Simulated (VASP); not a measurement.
Set up this calculation in VASP 6.6.1, as the native input.

```
Task                   : single point
Functional             : PBEsol
Potentials or basis    : VASP PAW PBE potentials, release 64 (Gd, O)
Cutoff                 : 600 eV
k mesh                 : 6 × 6 × 6
Occupations            : gaussian, width 0.05 eV
Spin                   : collinear spin, ferromagnetic start
Starting moments       : [7.61, 7.61, 0.0, 0.0] μB
Hubbard terms          : Gd f U = 1.0 eV
Dipole correction      : no
Further INCAR settings : ALGO = Normal; EDIFF = 1e-06; NBANDS = 36
```

The structure of GdO lies in POSCAR:

```
GdO
1.0
    0.0000000000      2.7000000000      2.7000000000
    2.7000000000      0.0000000000      2.7000000000
    5.4000000000      5.4000000000      0.0000000000
Gd O
2 2
Direct
    0.0000000000      0.0000000000      0.0000000000
    0.0000000000      0.0000000000      0.5000000000
    0.2500000000      0.2500000000      0.1250000000
    0.2500000000      0.2500000000      0.6250000000
```

One way to write it, as run:

INCAR

```
PREC = Accurate ; ENCUT = 600
EDIFF = 1E-6 ; ISMEAR = 0
SIGMA = 0.05 ; LREAL = False
LASPH = True ; NELM = 200
ALGO = Normal ; ISIF = 2
LWAVE = False ; LCHARG = True
ISPIN = 2 ; MAGMOM = 7.61 7.61 0 0
LORBIT = 11 ; LMAXMIX = 6
LDAU = True ; LDAUTYPE = 2
LDAUL = 3 -1 ; LDAUU = 1 0
LDAUJ = 0 0 ; LDAUPRINT = 1
GGA = PS ; LELF = True
LVHAR = True ; NBANDS = 36
GGA_COMPAT = False
```

KPOINTS

```
Automatic mesh
0
Gamma
  6 6 6
```

Potentials or basis: VASP PAW PBE potentials, release 64 (Gd, O).

Launch:

```console
$ cat potpaw_PBE.64/Gd/POTCAR potpaw_PBE.64/O/POTCAR > POTCAR
$ mpirun -np 1 vasp_std > vasp.out
```

Results of the run:

* Pressure: -4.5 GPa
* Net moment: 15.48 μB per cell
* Site moments: Gd +6.98; O -0.01 μB
* Valence electrons inside the program's atomic spheres: Gd 15.16; O 4.97

Caveat: the cell stands under tension; the PAW data sets were made with another functional, which shifts forces and pressure a little.

Run time: 22 min on 1 thread of Oxide Virtual Turin-like Processor (shared host), peak memory 0.38 GiB.
